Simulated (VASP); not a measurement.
# MnHg (Pm-3m) in VASP: notebook, part 2 of 2

VASP 6.6.1. Earlier steps stand in the parts before.

**4. Single point, LDA, collinear spin, ferromagnetic start**

File INCAR:

```
PREC = Accurate ; ENCUT = 500
EDIFF = 1E-6 ; ISMEAR = -1
SIGMA = 0.098 ; LREAL = False
LASPH = True ; NELM = 200
ALGO = Normal ; ISIF = 2
LWAVE = False ; LCHARG = False
ISPIN = 2 ; MAGMOM = 4.13 0
LORBIT = 11 ; LMAXMIX = 4
GGA = CA ; NBANDS = 24
GGA_COMPAT = False
```

File KPOINTS:

```
Automatic mesh
0
Gamma
  4 4 4
```

File POSCAR:

```
MnHg
1.0
    3.3150000000      0.0000000000      0.0000000000
    0.0000000000      3.3150000000      0.0000000000
    0.0000000000      0.0000000000      3.3150000000
Mn Hg
1 1
Direct
    0.5160000000      0.8310000000      1.3790000000
    0.0160000000      0.3310000000      0.8790000000
```

Potentials or basis: VASP PAW LDA potentials, release 64 (Mn_pv, Hg).

Command:

```
> cat potpaw_LDA.64/Mn_pv/POTCAR potpaw_LDA.64/Hg/POTCAR > POTCAR
> mpirun -np 1 vasp_std > vasp.out
```

OUTCAR:

```text
PREC = Accurate
   ENCUT = 500
   EDIFF = 1E-6
   ISMEAR = -1
   LREAL = False
   LASPH = True
   NELM = 200
   ISIF = 2
   ISPIN = 2
   LORBIT = 11
   GGA = CA

 ion  position               nearest neighbor table
   1  0.516  0.831  0.379-   2 2.87   2 2.87   2 2.87   2 2.87   2 2.87   2 2.87   2 2.87   2 2.87

   2  0.016  0.331  0.879-   1 2.87   1 2.87   1 2.87   1 2.87   1 2.87   1 2.87   1 2.87   1 2.87

  LATTYP: Found a simple cubic cell.
 ALAT       =     3.3150000000

  Lattice vectors:

 A1 = (   3.3150000000,   0.0000000000,   0.0000000000)
 A2 = (   0.0000000000,   3.3150000000,   0.0000000000)
 A3 = (   0.0000000000,   0.0000000000,   3.3150000000)

Analysis of symmetry for initial positions (statically):
=====================================================================
 Subroutine PRICEL returns:
 Original cell was already a primitive cell.

 Routine SETGRP: Setting up the symmetry group for a
 simple cubic supercell.

 Subroutine GETGRP returns: Found 48 space group operations
 (whereof  1 operations were pure point group operations)
 out of a pool of 48 trial point group operations.

The static configuration has the point symmetry C_1 .
 The point group associated with its full space group is O_h .

Analysis of symmetry for dynamics (positions and initial velocities):
=====================================================================
 Subroutine PRICEL returns:
 Original cell was already a primitive cell.

 Routine SETGRP: Setting up the symmetry group for a
 simple cubic supercell.

 Subroutine GETGRP returns: Found 48 space group operations
 (whereof  1 operations were pure point group operations)
 out of a pool of 48 trial point group operations.

The dynamic configuration has the point symmetry C_1 .
 The point group associated with its full space group is O_h .

Analysis of structural, dynamic, and magnetic symmetry:
[... 135 lines left out ...]

 Free energy of the ion-electron system (eV)
  ---------------------------------------------------
  ext. energy  EPLUGINS =         0.00000000
  ---------------------------------------------------
  free energy    TOTEN  =        -9.93563649 eV

  energy without entropy =       -9.88221203  energy(sigma->0) =       -9.90892426

 E-fermi :   5.1679     XC(G=0): -11.9905

 val. band max:        5.0660479819   @ k =   0.5000   0.0000   0.0000
 cond. band min:       5.2459622601   @ k =   0.2500   0.0000   0.0000
 fundamental gap:      0.1799142783
 Fermi energy:         5.1679232285

 spin component 1

 k-point     1 :       0.0000    0.0000    0.0000
  band No.  band energies     occupation
      1     -44.0084      1.00000
      2     -44.0084      1.00000
      3     -44.0084      1.00000
      4      -4.3977      1.00000
      5      -3.0190      1.00000
      6      -3.0190      1.00000
[... 259 lines left out ...]
     23      32.0741      0.00000
     24      32.1771      0.00000
 Fermi energy:         5.1679232285

 spin component 2

 k-point     1 :       0.0000    0.0000    0.0000
  band No.  band energies     occupation
      1     -40.5095      1.00000
      2     -40.5095      1.00000
      3     -40.5095      1.00000
      4      -4.1223      1.00000
      5      -2.9769      1.00000
      6      -2.9769      1.00000
[... 259 lines left out ...]
     23      32.2135      0.00000
     24      32.2666      0.00000

------------------------ aborting loop because EDIFF is reached ----------------------------------------

  FORCE on cell =-STRESS in cart. coord.  units (eV):
  Direction    XX          YY          ZZ          XY          YZ          ZX
  --------------------------------------------------------------------------------------
  -------------------------------------------------------------------------------------
  Total       -2.2959123     -2.2959123     -2.2959123     -0.0000000      0.0000000      0.0000000
  in kB     -100.9753276   -100.9753276   -100.9753276     -0.0000000      0.0000000      0.0000000
  external PRESSURE =    -100.9753276 kB  Pullay stress =       0.0000000 kB

 VOLUME and BASIS-vectors are now :
 -----------------------------------------------------------------------------
  energy-cutoff  :      500.00
  volume of cell :       36.43
      direct lattice vectors                 reciprocal lattice vectors
     3.315000000  0.000000000  0.000000000     0.301659125  0.000000000  0.000000000
     0.000000000  3.315000000  0.000000000     0.000000000  0.301659125  0.000000000
     0.000000000  0.000000000  3.315000000     0.000000000  0.000000000  0.301659125

 POSITION                                       TOTAL-FORCE (eV/Angst)
 -----------------------------------------------------------------------------------
      1.71054      2.75477      1.25638         0.000000      0.000000      0.000000
      0.05304      1.09727      2.91388         0.000000      0.000000      0.000000
 -----------------------------------------------------------------------------------
    total drift:                               -0.000096     -0.000074      0.000098

  FREE ENERGIE OF THE ION-ELECTRON SYSTEM (eV)
  ---------------------------------------------------
  free  energy   TOTEN  =        -9.9356364914 eV

  energy  without entropy=       -9.8822120312  energy(sigma->0) =       -9.90892426

 total charge

# of ion       s       p       d       tot
------------------------------------------
    1        0.248   6.163   5.037  11.448
    2        0.808   0.505   9.259  10.572
--------------------------------------------------
tot          1.057   6.667  14.296  22.020

 magnetization (x)

# of ion       s       p       d       tot
------------------------------------------
    1        0.023   0.007   3.565   3.595
    2       -0.045  -0.044   0.045  -0.045
--------------------------------------------------
tot         -0.022  -0.037   3.609   3.550
```

Wall time 18 s (1 thread of Intel Xeon 8259CL, shared host); peak memory 0.14 GiB.

What came out:

- Free energy: -9.9356 eV
- Pressure: -10.1 GPa
- Net moment: 3.71 μB per cell
- Site moments: Mn +3.60; Hg -0.04 μB
- Valence electrons inside the program's atomic spheres: Mn 11.45; Hg 10.57

Caveat: the k points lie up to 0.47 Å⁻¹ apart; spin-orbit coupling is left out, which moves the levels of the heavy elements.

**5. The runs side by side**

```tsv
level	potentials or basis	k mesh	smearing	gap on the mesh (eV)	pressure (GPa)	moment (μB)
PBE	VASP PAW PBE potentials, release 64 (Mn_pv, Hg)	4 × 1 × 4, shifted	gaussian 0.1 eV	none	-1.4	3.50
PBE	VASP PAW PBE potentials, release 64 (Mn_pv, Hg)	4 × 4 × 4	gaussian 0.1 eV	none	-0.6	3.72
LDA	VASP PAW LDA potentials, release 64 (Mn_pv, Hg)	4 × 4 × 4	fermi-dirac 0.098 eV	none	-10.1	3.71
```

Alike in all rows: task single point; spin collinear, ferromagnetic start; cell as given; cutoff (eV) 500.

Caveats: all runs use coarse meshes; spin-orbit coupling is left out, which moves the levels of the heavy elements.

Total energies depend on the potentials used, so only differences within one code and one set of settings carry meaning.
